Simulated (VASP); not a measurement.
Set up this calculation in VASP 6.6.1, as the native input.

* Task: relaxation of the atoms
* Functional: PBE
* Potentials or basis: VASP PAW PBE potentials, release 64 (Ba_sv, Ti_sv, O)
* Cutoff: 520 eV
* k mesh: 6 × 6 × 6
* Occupations: gaussian, width 0.02 eV
* Spin: no spin polarisation
* Hubbard terms: Ti d U = 4.0 eV
* Dipole correction: no
* Further INCAR settings: ALGO = Normal; EDIFF = 1e-06; IBRION = 2; EDIFFG = -0.008; NSW = 60

The structure of BaTiO3 lies in POSCAR:

```
BaTiO3
1.0
    2.9463406640      1.7010705755      2.4165972010
   -2.9463406640      1.7010705755      2.4165972010
    0.0000000000     -3.4021411510      2.4165972009
Ba Ti O
1 1 3
Direct
    0.0050583078      0.0050583078      0.0050583078
    0.5176191851      0.5176191851      0.5176191851
    0.4870314484      0.9743606104      0.4870314484
    0.4870314484      0.4870314484      0.9743606104
    0.9743606104      0.4870314484      0.4870314484
```

This cell differs from its parent crystal: equal strain along all axes, cell held: +3.0 %.

The input as run:

INCAR

```
SYSTEM = BaTiO3
ALGO     = Normal         ! electronic algorithm
EDIFF    = 1E-6           ! SCF threshold, eV
EDIFFG   = -0.008         ! ionic threshold
ENCUT    = 520            ! plane-wave cutoff, eV
GGA      = PE             ! functional
IBRION   = 2              ! ionic algorithm
ISIF     = 2              ! what is computed and relaxed
ISMEAR   = 0              ! smearing method
LASPH    = .True.         ! aspherical terms in the spheres
LCHARG   = .False.        ! write CHGCAR
LDAU     = .True.         ! DFT+U
LDAUJ    = 0 0 0        
LDAUL    = -1 2 -1        ! shell
LDAUPRINT= 1            
LDAUTYPE = 2            
LDAUU    = 0 4 0          ! U, eV
LMAXMIX  = 4              ! l up to which the mixer works
LREAL    = .False.        ! projectors in reciprocal space
LWAVE    = .False.        ! write WAVECAR
NELM     = 150            ! most SCF steps
NSW      = 60             ! ionic steps
PREC     = Accurate       ! precision mode
SIGMA    = 0.02           ! smearing width, eV
```

KPOINTS

```
k-points
0
Gamma
  6 6 6
  0 0 0
```

Potentials or basis: VASP PAW PBE potentials, release 64 (Ba_sv, Ti_sv, O).

Command:

```sh
$ cat potpaw_PBE.64/Ba_sv/POTCAR potpaw_PBE.64/Ti_sv/POTCAR potpaw_PBE.64/O/POTCAR > POTCAR
$ mpirun -np 1 vasp_std > vasp.out
```

It gave:

```
Energy gained by relaxing : 0.4 meV/atom
Ionic steps               : 8
Pressure after relaxing   : -7.2 GPa
Band gap on the k mesh    : 2.65 eV (least direct gap 3.21 eV)
```

Caveat: the cell differs from its parent crystal (equal strain along all axes, cell held: +3.0 %); spin-orbit coupling is left out, which moves the levels of the heavy elements.

Run time: 2.3 min on 1 thread of Intel(R) Xeon(R) Platinum 8259CL CPU @ 2.50GHz (Skylake/Cascade Lake), on a shared host, peak memory 0.21 GiB.
